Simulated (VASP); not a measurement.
# Zn6O in VASP: single point with PBE

Aim: the single point of Zn6O with PBE.

All numbers are computed with VASP 6.6.1; they aren't measurements. Logs are shortened: lines on timing, memory, paths and dates and some standing lists are left out, and cuts for length are marked.

## (1) The cell of the first run

The typed cell holds 7 atoms: a = 5.311 Å, b = 5.311 Å, c = 5.311 Å, α = 60.00°, β = 60.00°, γ = 60.00°.

The cell was generated, and may not be a known phase.

## (2) Single point, PBE

INCAR reads:

```
PREC     = Accurate       # precision mode
ENCUT    = 600            # plane-wave cutoff, eV
EDIFF    = 1E-6           # SCF threshold, eV
ISMEAR   = 0              # smearing method
SIGMA    = 0.2            # smearing width, eV
LREAL    = F              # projectors in reciprocal space
LASPH    = T              # aspherical terms in the spheres
NELM     = 120            # most SCF steps
ALGO     = Normal         # electronic algorithm
ISIF     = 2              # what is computed and relaxed
LWAVE    = F              # write WAVECAR
LCHARG   = T              # write CHGCAR
GGA      = PE             # functional
LELF     = T              # ELF
LVHAR    = T            
NBANDS   = 48             # bands
GGA_COMPAT= F
```

KPOINTS reads:

```
Automatic mesh
0
Gamma
  4 4 4
```

POSCAR reads:

```
Zn6O
1.0
    0.0000000000      3.7550908002      3.7550908002
    3.7550908002      0.0000000000      3.7550908002
    3.7550908002      3.7550908002      0.0000000000
Zn O
6 1
Direct
    0.0000509114      0.4999490886      0.4999490886
    0.4999490886      0.0000509114      0.0000509114
    0.4999490886      0.0000509114      0.4999490886
    0.0000509114      0.4999490886      0.0000509114
    0.4999490886      0.4999490886      0.0000509114
    0.0000509114      0.0000509114      0.4999490886
    0.5000000000      0.5000000000      0.5000000000
```

Potentials or basis: VASP PAW PBE potentials, release 64 (Zn, O).

Launch:

```
> cat potpaw_PBE.64/Zn/POTCAR potpaw_PBE.64/O/POTCAR > POTCAR
> mpirun -np 1 vasp_std > vasp.out
```

OUTCAR:

```text
PREC = Accurate
   ENCUT = 600
   EDIFF = 1E-6
   ISMEAR = 0
   LREAL = F
   LASPH = T
   NELM = 120
   ISIF = 2
   GGA = PE

 ion  position               nearest neighbor table
   1  0.000  0.500  0.500-   3 2.65   4 2.65   5 2.65   6 2.65   6 2.66   4 2.66   3 2.66   5 2.66

   2  0.500  0.000  0.000-   3 2.65   4 2.65   5 2.65   6 2.65   6 2.66   4 2.66   3 2.66   5 2.66

   3  0.500  0.000  0.500-   1 2.65   2 2.65   5 2.65   6 2.65   1 2.66   2 2.66   6 2.66   5 2.66

   4  0.000  0.500  0.000-   1 2.65   2 2.65   5 2.65   6 2.65   6 2.66   1 2.66   2 2.66   5 2.66

   5  0.500  0.500  0.000-   1 2.65   2 2.65   3 2.65   4 2.65   4 2.66   1 2.66   2 2.66   3 2.66

   6  0.000  0.000  0.500-   1 2.65   2 2.65   3 2.65   4 2.65   4 2.66   1 2.66   2 2.66   3 2.66

   7  0.500  0.500  0.500-

  LATTYP: Found a face centered cubic cell.
 ALAT       =     7.5101816004

  Lattice vectors:

 A1 = (   0.0000000000,   3.7550908002,   3.7550908002)
 A2 = (   3.7550908002,   0.0000000000,   3.7550908002)
 A3 = (   3.7550908002,   3.7550908002,   0.0000000000)

Analysis of symmetry for initial positions (statically):
=====================================================================
 Subroutine PRICEL returns:
 Original cell was already a primitive cell.

 Routine SETGRP: Setting up the symmetry group for a
 face centered cubic supercell.

 Subroutine GETGRP returns: Found 24 space group operations
 (whereof 24 operations were pure point group operations)
 out of a pool of 48 trial point group operations.

The static configuration has the point symmetry T_d .

Analysis of symmetry for dynamics (positions and initial velocities):
=====================================================================
 Subroutine PRICEL returns:
 Original cell was already a primitive cell.

 Routine SETGRP: Setting up the symmetry group for a
 face centered cubic supercell.

 Subroutine GETGRP returns: Found 24 space group operations
 (whereof 24 operations were pure point group operations)
 out of a pool of 48 trial point group operations.

The dynamic configuration has the point symmetry T_d .

 Subroutine INISYM returns: Found 24 space group operations
 (whereof 24 operations are pure point group operations),
 and found     1 'primitive' translations

----------------------------------------------------------------------------------------

                                     Primitive cell

  volume of cell :     105.8989

  direct lattice vectors                    reciprocal lattice vectors
     0.000000000  3.755090800  3.755090800    -0.133152572  0.133152572  0.133152572
     3.755090800  0.000000000  3.755090800     0.133152572 -0.133152572  0.133152572
     3.755090800  3.755090800  0.000000000     0.133152572  0.133152572 -0.133152572

  length of vectors
     5.310500338  5.310500338  5.310500338     0.230627021  0.230627021  0.230627021

  position of ions in fractional coordinates (direct lattice)
     0.000050911  0.499949089  0.499949089
     0.499949089  0.000050911  0.000050911
     0.499949089  0.000050911  0.499949089
     0.000050911  0.499949089  0.000050911
     0.499949089  0.499949089  0.000050911
     0.000050911  0.000050911  0.499949089
     0.500000000  0.500000000  0.500000000

  ion indices of the primitive-cell ions
   primitive index   ion index
                 1           1
                 2           2
                 3           3
                 4           4
                 5           5
                 6           6
                 7           7

----------------------------------------------------------------------------------------

 KPOINTS: Automatic mesh

Automatic generation of k-mesh.
 Grid dimensions read from file:
 generate k-points for:    4    4    4

 Generating k-lattice:

  Cartesian coordinates                     Fractional coordinates (reciprocal lattice)
    -0.033288143  0.033288143  0.033288143     0.250000000  0.000000000  0.000000000
     0.033288143 -0.033288143  0.033288143     0.000000000  0.250000000  0.000000000
     0.033288143  0.033288143 -0.033288143     0.000000000  0.000000000  0.250000000

  Length of vectors
     0.057656755  0.057656755  0.057656755

  Shift w.r.t. Gamma in fractional coordinates (k-lattice)
     0.000000000  0.000000000  0.000000000

 Subroutine IBZKPT returns following result:
 ===========================================

 Found      8 irreducible k-points:

 Following reciprocal coordinates:
            Coordinates               Weight
  0.000000  0.000000  0.000000      1.000000
  0.250000  0.000000  0.000000      8.000000
  0.500000  0.000000  0.000000      4.000000
  0.250000  0.250000  0.000000      6.000000
  0.500000  0.250000  0.000000     24.000000
 -0.250000  0.250000  0.000000     12.000000
  0.500000  0.500000  0.000000      3.000000
 -0.250000  0.500000  0.250000      6.000000
   k-points           NKPTS =      8   k-points in BZ     NKDIM =      8   number of bands    NBANDS=     48
   number of dos      NEDOS =    301   number of ions     NIONS =      7
   total plane-waves  NPLWV =  74088
   dimension x,y,z NGX =    42 NGY =   42 NGZ =   42
   dimension x,y,z NGXF=    84 NGYF=   84 NGZF=   84
   ions per type =               6   1
   NGX,Y,Z   is equivalent  to a cutoff of  13.15, 13.15, 13.15 a.u.
   NGXF,Y,Z  is equivalent  to a cutoff of  26.30, 26.30, 26.30 a.u.
 SYSTEM =  unknown system
   PREC   = accura    normal or accurate (medium, high low for compatibility)
   ISTART =      0    job   : 0-new  1-cont  2-samecut
   ICHARG =      2    charge: 1-file 2-atom 10-const
   ISPIN  =      1    spin polarized calculation?
   LNONCOLLINEAR =      F non collinear calculations
   LSORBIT =      F    spin-orbit coupling
   LASPH  =      T    aspherical Exc in radial PAW
   ENCUT  =  600.0 eV  44.10 Ry    6.64 a.u.  10.61 10.61 10.61*2*pi/ulx,y,z
   NELM   =    120;   NELMIN=  2; NELMDL= -5     # of ELM steps
   EDIFF  = 0.1E-05   stopping-criterion for ELM
   LREAL  =      F    real-space projection
   EDIFFG = 0.1E-04   stopping-criterion for IOM
   NSW    =      0    number of steps for IOM
   IBRION =     -1    ionic relax: 0-MD 1-quasi-New 2-CG
   NFREE  =      0    steps in history (QN), initial steepest desc. (CG)
   ISIF   =      2    stress and relaxation
   ISYM   =      2    0-nonsym 1-usesym 2-fastsym
   POTIM  = 0.5000    time-step for ionic-motion
   TEBEG  =    0.0;   TEEND  =   0.0 temperature during run
   PSTRESS=    0.0 pullay stress
   NELECT =      78.0000    total number of electrons
   NUPDOWN=      -1.0000    fix difference up-down
   EMIN   =  10.00;   EMAX   =-10.00  energy-range for DOS
   EFERMI =   0.00;   METHOD = LEGACY
   ISMEAR =     0;   SIGMA  =   0.20  broadening in eV -4-tet -1-fermi 0-gaus
   EFERMI_NEDOS =   21; number of points for ismear=-14 and -15
   IALGO  =     38    algorithm
   IMIX   =      4    mixing-type and parameters
     AMIX     =   0.40;   BMIX     =  1.00
     AMIX_MAG =   1.60;   BMIX_MAG =  1.00
  volume/ion in A,a.u.               =      15.13       102.09
  Fermi-wavevector in a.u.,A,eV,Ry     =   1.478459  2.793882 29.740169  2.185841
  Thomas-Fermi vector in A             =   2.592737
   LORBIT       =      0    0 simple, 1 ext, 2 COOP (PROOUT), +10 PAW based schemes
   GGA     = PE    functional components
   LHFCALC =     F    Hartree Fock is set to
   AEXX    =    0.0000 exact exchange contribution
   IVDW    =     0    specifies the selected vdW correction
   LEPSILON=     F    determine dielectric tensor
   LRPA    =     F    only Hartree local field effects (RPA)
 non-spin polarized calculation
 Gauss-broadening in eV      SIGMA  =   0.20
  energy-cutoff  :      600.00
  volume of cell :      105.90
 maximum number of plane-waves:      3582
   NGX = 21   NGY = 21   NGZ = 21

 number of electron      78.0000065 magnetization

 Free energy of the ion-electron system (eV)
  ---------------------------------------------------
  ext. energy  EPLUGINS =         0.00000000
  ---------------------------------------------------
  free energy    TOTEN  =       -11.14328774 eV

  energy without entropy =      -11.12972943  energy(sigma->0) =      -11.13650858

 E-fermi :   2.3846     XC(G=0): -11.1348

 val. band max:        2.3482988099   @ k =   0.5000   0.0000   0.0000
 cond. band min:       2.5930567953   @ k =   0.0000   0.0000   0.0000
 fundamental gap:      0.2447579854
 Fermi energy:         2.3845596501

 k-point     1 :       0.0000    0.0000    0.0000
  band No.  band energies     occupation
      1     -14.8235      2.00000
      2      -6.9350      2.00000
      3      -5.7509      2.00000
      4      -5.7509      2.00000
      5      -5.7509      2.00000
      6      -5.6503      2.00000
[... 40 lines left out ...]
     47       5.6682      0.00000
     48       7.6760      0.00000

 k-point     2 :       0.2500    0.0000    0.0000
  band No.  band energies     occupation
      1     -14.7954      2.00000
      2      -6.6405      2.00000
      3      -5.8003      2.00000
      4      -5.6193      2.00000
      5      -5.5935      2.00000
      6      -5.5935      2.00000
[... 40 lines left out ...]
     47       7.9165      0.00000
     48       9.2554      0.00000

 k-point     3 :       0.5000    0.0000    0.0000
  band No.  band energies     occupation
      1     -14.7671      2.00000
      2      -6.1198      2.00000
      3      -5.9792      2.00000
      4      -5.4583      2.00000
      5      -5.4293      2.00000
      6      -5.4293      2.00000
[... 244 lines left out ...]
     47       8.9335      0.00000
     48       9.0198      0.00000

 k-point     8 :      -0.2500    0.5000    0.2500
  band No.  band energies     occupation
      1     -14.7487      2.00000
      2      -5.7707      2.00000
      3      -5.7682      2.00000
      4      -5.4750      2.00000
      5      -5.4672      2.00000
      6      -5.3790      2.00000
[... 40 lines left out ...]
     47       9.3691      0.00000
     48       9.3715      0.00000

------------------------ aborting loop because EDIFF is reached ----------------------------------------

  FORCE on cell =-STRESS in cart. coord.  units (eV):
  Direction    XX          YY          ZZ          XY          YZ          ZX
  --------------------------------------------------------------------------------------
  -------------------------------------------------------------------------------------
  Total        0.0504048      0.0504048      0.0504048      0.0000000      0.0000000      0.0000000
  in kB        0.7625907      0.7625907      0.7625907      0.0000000      0.0000000      0.0000000
  external PRESSURE =       0.7625907 kB  Pullay stress =       0.0000000 kB

 VOLUME and BASIS-vectors are now :
 -----------------------------------------------------------------------------
  energy-cutoff  :      600.00
  volume of cell :      105.90
      direct lattice vectors                 reciprocal lattice vectors
     0.000000000  3.755090800  3.755090800    -0.133152572  0.133152572  0.133152572
     3.755090800  0.000000000  3.755090800     0.133152572 -0.133152572  0.133152572
     3.755090800  3.755090800  0.000000000     0.133152572  0.133152572 -0.133152572

 POSITION                                       TOTAL-FORCE (eV/Angst)
 -----------------------------------------------------------------------------------
      3.75471      1.87755      1.87755         0.004979     -0.000000     -0.000000
      0.00038      1.87755      1.87755        -0.004979     -0.000000     -0.000000
      1.87755      3.75471      1.87755        -0.000000      0.004979     -0.000000
      1.87755      0.00038      1.87755        -0.000000     -0.004979     -0.000000
      1.87755      1.87755      3.75471        -0.000000     -0.000000      0.004979
      1.87755      1.87755      0.00038        -0.000000     -0.000000     -0.004979
      3.75509      3.75509      3.75509        -0.000000     -0.000000     -0.000000
 -----------------------------------------------------------------------------------
    total drift:                                0.000000      0.000000      0.000000

  FREE ENERGIE OF THE ION-ELECTRON SYSTEM (eV)
  ---------------------------------------------------
  free  energy   TOTEN  =       -11.1432877359 eV

  energy  without entropy=      -11.1297294310  energy(sigma->0) =      -11.13650858
```

Wall time 78 s (1 thread of Intel Xeon 8481C, shared host); peak memory 0.26 GiB.

Results:

| Quantity | Value |
| --- | --- |
| Free energy | -11.1433 eV |
| Pressure | 0.1 GPa |
| Largest force | 0.005 eV/Å |
| Band gap on the k mesh | zero (bands 39 and 40 overlap by 0.64 eV) |

Forces in eV/Å, atoms in the order of the input:
```
Zn   0.005  0.000  0.000
Zn  -0.005  0.000  0.000
Zn   0.000  0.005  0.000
Zn   0.000 -0.005  0.000
Zn   0.000  0.000  0.005
Zn   0.000  0.000 -0.005
O    0.000  0.000  0.000
```

Caveat: the k points lie up to 0.36 Å⁻¹ apart, too coarse for converged energies and pressures of a metal; semilocal functionals underestimate gaps, and a narrow one can read as zero.

The gap in the log of VASP goes by the Fermi energy; the results here count the filled bands.